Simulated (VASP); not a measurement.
# HfO2 in VASP: further runs, part 2 of 3

VASP 6.6.1. The steps go on from the part before.

## 3. Single point, PBE+D3(BJ)

This run uses another cell than the first one.

INCAR reads:

```
PREC     = Accurate       # precision mode
ENCUT    = 520            # plane-wave cutoff, eV
EDIFF    = 1E-6           # SCF threshold, eV
ISMEAR   = 0              # smearing method
SIGMA    = 0.05           # smearing width, eV
LREAL    = F              # projectors in reciprocal space
LASPH    = T              # aspherical terms in the spheres
NELM     = 120            # most SCF steps
ALGO     = Normal         # electronic algorithm
ISIF     = 2              # what is computed and relaxed
LWAVE    = F              # write WAVECAR
LCHARG   = T              # write CHGCAR
LDIPOL   = T            
IDIPOL   = 3            
DIPOL    = 0.5 0.5 0.256
GGA      = PE             # functional
IVDW     = 12             # dispersion correction
LELF     = T              # ELF
LVHAR    = T            
LVACPOTAV= T            
NBANDS   = 18             # bands
GGA_COMPAT= F            
NELMDL   = -8
```

KPOINTS reads:

```
Automatic mesh
0
Gamma
  9 9 1
```

POSCAR reads:

```
HfO2
1.0
    3.2429183100      0.0000000000      0.0000000000
   -1.6214591550      2.8084496388      0.0000000000
    0.0000000000      0.0000000000     21.3941625216
Hf O
1 2
Direct
    0.0000000000      0.0000000000      0.2558427153
    0.3333333333      0.6666666667      0.3013476809
    0.6666666667      0.3333333333      0.2103377496
```

Potentials or basis: VASP PAW PBE potentials, release 64 (Hf_pv, O).

Command:

```
> cat potpaw_PBE.64/Hf_pv/POTCAR potpaw_PBE.64/O/POTCAR > POTCAR
> mpirun -np 1 vasp_std > vasp.out
```

OUTCAR:

```text
PREC = Accurate
   ENCUT = 520
   EDIFF = 1E-6
   ISMEAR = 0
   LREAL = F
   LASPH = T
   NELM = 120
   ISIF = 2
   GGA = PE
   IVDW = 12
   NELMDL = -8
 IVDW          = 12

 ion  position               nearest neighbor table
   1  0.000  0.000  0.256-   2 2.11   2 2.11   2 2.11   3 2.11   3 2.11   3 2.11
   2  0.333  0.667  0.301-   1 2.11   1 2.11   1 2.11
   3  0.667  0.333  0.210-   1 2.11   1 2.11   1 2.11

  LATTYP: Found a hexagonal cell.
 ALAT       =     3.2429183100
 C/A-ratio  =     6.5971944022

  Lattice vectors:

 A1 = (   3.2429183100,   0.0000000000,   0.0000000000)
 A2 = (  -1.6214591550,   2.8084496388,   0.0000000000)
 A3 = (   0.0000000000,   0.0000000000,  21.3941625216)

Analysis of symmetry for initial positions (statically):
=====================================================================
 Subroutine PRICEL returns:
 Original cell was already a primitive cell.

 Routine SETGRP: Setting up the symmetry group for a
 hexagonal supercell.

 Subroutine GETGRP returns: Found 12 space group operations
 (whereof  6 operations were pure point group operations)
 out of a pool of 24 trial point group operations.

The static configuration has the point symmetry C_3v.
 The point group associated with its full space group is D_3d.

Analysis of symmetry for dynamics (positions and initial velocities):
=====================================================================
 Subroutine PRICEL returns:
 Original cell was already a primitive cell.

 Routine SETGRP: Setting up the symmetry group for a
 hexagonal supercell.

 Subroutine GETGRP returns: Found 12 space group operations
 (whereof  6 operations were pure point group operations)
 out of a pool of 24 trial point group operations.

The dynamic configuration has the point symmetry C_3v.
 The point group associated with its full space group is D_3d.

 Subroutine INISYM returns: Found 12 space group operations
 (whereof  6 operations are pure point group operations),
 and found     1 'primitive' translations

----------------------------------------------------------------------------------------

                                     Primitive cell

  volume of cell :     194.8489

  direct lattice vectors                    reciprocal lattice vectors
     3.242918310  0.000000000  0.000000000     0.308364228  0.178034170  0.000000000
    -1.621459155  2.808449639  0.000000000     0.000000000  0.356068340  0.000000000
     0.000000000  0.000000000 21.394162522     0.000000000  0.000000000  0.046741722

  length of vectors
     3.242918310  3.242918310 21.394162522     0.356068340  0.356068340  0.046741722

  position of ions in fractional coordinates (direct lattice)
     0.000000000  0.000000000  0.255842715
     0.333333333  0.666666667  0.301347681
     0.666666667  0.333333333  0.210337750

  ion indices of the primitive-cell ions
   primitive index   ion index
                 1           1
                 2           2
                 3           3

----------------------------------------------------------------------------------------

 KPOINTS: Automatic mesh

Automatic generation of k-mesh.
[... 27 lines left out ...]
  0.444444  0.000000  0.000000      6.000000
  0.111111  0.111111  0.000000      6.000000
  0.222222  0.111111  0.000000     12.000000
  0.333333  0.111111  0.000000     12.000000
  0.444444  0.111111  0.000000      6.000000
  0.222222  0.222222  0.000000      6.000000
  0.333333  0.222222  0.000000     12.000000
  0.333333  0.333333  0.000000      2.000000
   k-points           NKPTS =     12   k-points in BZ     NKDIM =     12   number of bands    NBANDS=     18
   number of dos      NEDOS =    301   number of ions     NIONS =      3
   total plane-waves  NPLWV =  92160
   dimension x,y,z NGX =    24 NGY =   24 NGZ =  160
   dimension x,y,z NGXF=    48 NGYF=   48 NGZF=  320
   ions per type =               1   2
   NGX,Y,Z   is equivalent  to a cutoff of  12.30, 12.30, 12.43 a.u.
   NGXF,Y,Z  is equivalent  to a cutoff of  24.61, 24.61, 24.87 a.u.
 SYSTEM =  unknown system
   PREC   = accura    normal or accurate (medium, high low for compatibility)
   ISTART =      0    job   : 0-new  1-cont  2-samecut
   ICHARG =      2    charge: 1-file 2-atom 10-const
   ISPIN  =      1    spin polarized calculation?
   LNONCOLLINEAR =      F non collinear calculations
   LSORBIT =      F    spin-orbit coupling
   LASPH  =      T    aspherical Exc in radial PAW
   ENCUT  =  520.0 eV  38.22 Ry    6.18 a.u.   6.03  6.03 39.78*2*pi/ulx,y,z
   NELM   =    120;   NELMIN=  2; NELMDL= -8     # of ELM steps
   EDIFF  = 0.1E-05   stopping-criterion for ELM
   LREAL  =      F    real-space projection
   EDIFFG = 0.1E-04   stopping-criterion for IOM
   NSW    =      0    number of steps for IOM
   IBRION =     -1    ionic relax: 0-MD 1-quasi-New 2-CG
   NFREE  =      0    steps in history (QN), initial steepest desc. (CG)
   ISIF   =      2    stress and relaxation
   ISYM   =      2    0-nonsym 1-usesym 2-fastsym
   POTIM  = 0.5000    time-step for ionic-motion
   TEBEG  =    0.0;   TEEND  =   0.0 temperature during run
   PSTRESS=    0.0 pullay stress
   NELECT =      22.0000    total number of electrons
   NUPDOWN=      -1.0000    fix difference up-down
   EMIN   =  10.00;   EMAX   =-10.00  energy-range for DOS
   EFERMI =   0.00;   METHOD = LEGACY
   ISMEAR =     0;   SIGMA  =   0.05  broadening in eV -4-tet -1-fermi 0-gaus
   EFERMI_NEDOS =   21; number of points for ismear=-14 and -15
   IALGO  =     38    algorithm
   IMIX   =      4    mixing-type and parameters
     AMIX     =   0.40;   BMIX     =  1.00
     AMIX_MAG =   1.60;   BMIX_MAG =  1.00
  volume/ion in A,a.u.               =      64.95       438.30
  Fermi-wavevector in a.u.,A,eV,Ry     =   0.791255  1.495255  8.518394  0.626084
  Thomas-Fermi vector in A             =   1.896759
   LORBIT       =      0    0 simple, 1 ext, 2 COOP (PROOUT), +10 PAW based schemes
   GGA     = PE    functional components
   LHFCALC =     F    Hartree Fock is set to
   AEXX    =    0.0000 exact exchange contribution
   IVDW    =    12    specifies the selected vdW correction
   LEPSILON=     F    determine dielectric tensor
   LRPA    =     F    only Hartree local field effects (RPA)
 non-spin polarized calculation
 Gauss-broadening in eV      SIGMA  =   0.05
  energy-cutoff  :      520.00
  volume of cell :      194.85
 maximum number of plane-waves:      5334
   NGX = 13   NGY = 13   NGZ = 79

 dipolmoment           0.000000      0.000000      0.000004 electrons x Angstroem

 number of electron      22.0000011 magnetization

 dipolmoment           0.000000      0.000000     -0.000005 electrons x Angstroem

 Free energy of the ion-electron system (eV)
  ---------------------------------------------------
  ext. energy  EPLUGINS =         0.00000000
  ---------------------------------------------------
  free energy    TOTEN  =       -29.83644572 eV

  energy without entropy =      -29.83644572  energy(sigma->0) =      -29.83644572

 E-fermi :  -5.7517     XC(G=0):  -2.6042

 val. band max:       -6.0527317724   @ k =   0.2222   0.1111   0.0000
 cond. band min:      -1.1726181860   @ k =   0.4444   0.0000   0.0000
 fundamental gap:      4.8801135864
 Fermi energy:        -5.7516645158

 k-point     1 :       0.0000    0.0000    0.0000
  band No.  band energies     occupation
      1     -35.1168      2.00000
      2     -34.6498      2.00000
      3     -34.6498      2.00000
      4     -23.0911      2.00000
      5     -21.2477      2.00000
      6      -9.5644      2.00000
[... 229 lines left out ...]
      5     -21.7627      2.00000
      6      -8.9310      2.00000
[... 10 lines left out ...]
     17       6.0162      0.00000
     18       6.8327      0.00000

------------------------ aborting loop because EDIFF is reached ----------------------------------------

 Edisp (eV)   -0.32108

 E8    (eV) :    -0.1451

  FORCE on cell =-STRESS in cart. coord.  units (eV):
  Direction    XX          YY          ZZ          XY          YZ          ZX
  --------------------------------------------------------------------------------------
  -------------------------------------------------------------------------------------
  Total      -0.78450    -0.78450    -0.45253     0.00000     0.00000     0.00000
  in kB      -6.45068    -6.45068    -3.72101     0.00000     0.00000     0.00000
  external pressure =       -5.54 kB  Pullay stress =        0.00 kB

 VOLUME and BASIS-vectors are now :
 -----------------------------------------------------------------------------
  energy-cutoff  :      520.00
  volume of cell :      194.85
      direct lattice vectors                 reciprocal lattice vectors
     3.242918310  0.000000000  0.000000000     0.308364228  0.178034170  0.000000000
    -1.621459155  2.808449639  0.000000000     0.000000000  0.356068340  0.000000000
     0.000000000  0.000000000 21.394162522     0.000000000  0.000000000  0.046741722

 POSITION                                       TOTAL-FORCE (eV/Angst)
 -----------------------------------------------------------------------------------
      0.00000      0.00000      5.47354        -0.000000     -0.000000     -0.000000
     -0.00000      1.87230      6.44708         0.000000      0.000000     -0.207501
      1.62146      0.93615      4.50000        -0.000000     -0.000000      0.207501
 -----------------------------------------------------------------------------------
    total drift:                               -0.000000     -0.000000     -0.000096

  FREE ENERGIE OF THE ION-ELECTRON SYSTEM (eV)
  ---------------------------------------------------
  free  energy   TOTEN  =       -30.1575263587 eV

  energy  without entropy=      -30.1575263587  energy(sigma->0) =      -30.15752636

 vacuum level on the upper side and lower side of the slab         1.879         1.879
```

It took 98 s on 1 thread of Intel Xeon 8259CL, shared host; peak memory 0.31 GiB.

Results:

```yaml
Free_energy: -30.1575 eV
Largest_force: 0.208 eV/Å
Band_gap_on_the_k_mesh: 4.88 eV (least direct gap 5.08 eV)
Dispersion_energy_per_atom: -0.107 eV
```

Forces in eV/Å, atoms in the order of the input:
```
Hf   0.000  0.000  0.000
O    0.000  0.000 -0.208
O    0.000  0.000  0.208
```

Caveat: spin-orbit coupling is left out, which moves the levels of the heavy elements.

## 4. Single point, PBE+D3(BJ)

This run uses another cell than the first one.

INCAR reads:

```
PREC = Accurate
ENCUT = 520
EDIFF = 1E-6
ISMEAR = 0
SIGMA = 0.1
LREAL = F
LASPH = T
NELM = 120
ALGO = Normal
ISIF = 2
LWAVE = F
LCHARG = F
LDIPOL = T
IDIPOL = 3
DIPOL = 0.5 0.5 0.500
GGA = PE
IVDW = 12
NBANDS = 18
GGA_COMPAT = F
NELMDL = -8
```

KPOINTS is that of step 3.

POSCAR reads:

```
HfO2
1.0
    3.2429183100      0.0000000000      0.0000000000
   -1.6214591550      2.8084496388      0.0000000000
    0.0000000000      0.0000000000     32.0000000000
Hf O
1 2
Direct
    0.0000000000      0.0000000000      0.5000000000
    0.3333333333      0.6666666667      0.5304231447
    0.6666666667      0.3333333333      0.4695768553
```

Command:

```
> cat potpaw_PBE.64/Hf_pv/POTCAR potpaw_PBE.64/O/POTCAR > POTCAR
> mpirun -np 1 vasp_std > vasp.out
```

Run time: 2.4 min. Hardware: 1 thread of Intel Xeon 8259CL, shared host; peak memory 0.41 GiB.

It converged, with:

```
Free energy                : -30.1574 eV
Largest force              : 0.208 eV/Å
Band gap on the k mesh     : 4.88 eV (least direct gap 5.08 eV)
Dispersion energy per atom : -0.107 eV
```

Forces in eV/Å, atoms in the order of the input:
```
Hf   0.000  0.000  0.000
O    0.000  0.000 -0.208
O    0.000  0.000  0.208
```

Levels at points of the mesh, in eV from the valence-band top:
```csv
k point,band 9,band 10,band 11,band 12,band 13,band 14
"(0.00, 0.00, 0.00)",-0.60,-0.23,-0.23,5.16,5.16,5.57
```

Caveat: spin-orbit coupling is left out, which moves the levels of the heavy elements.

(Continued in part 3 of 3.)
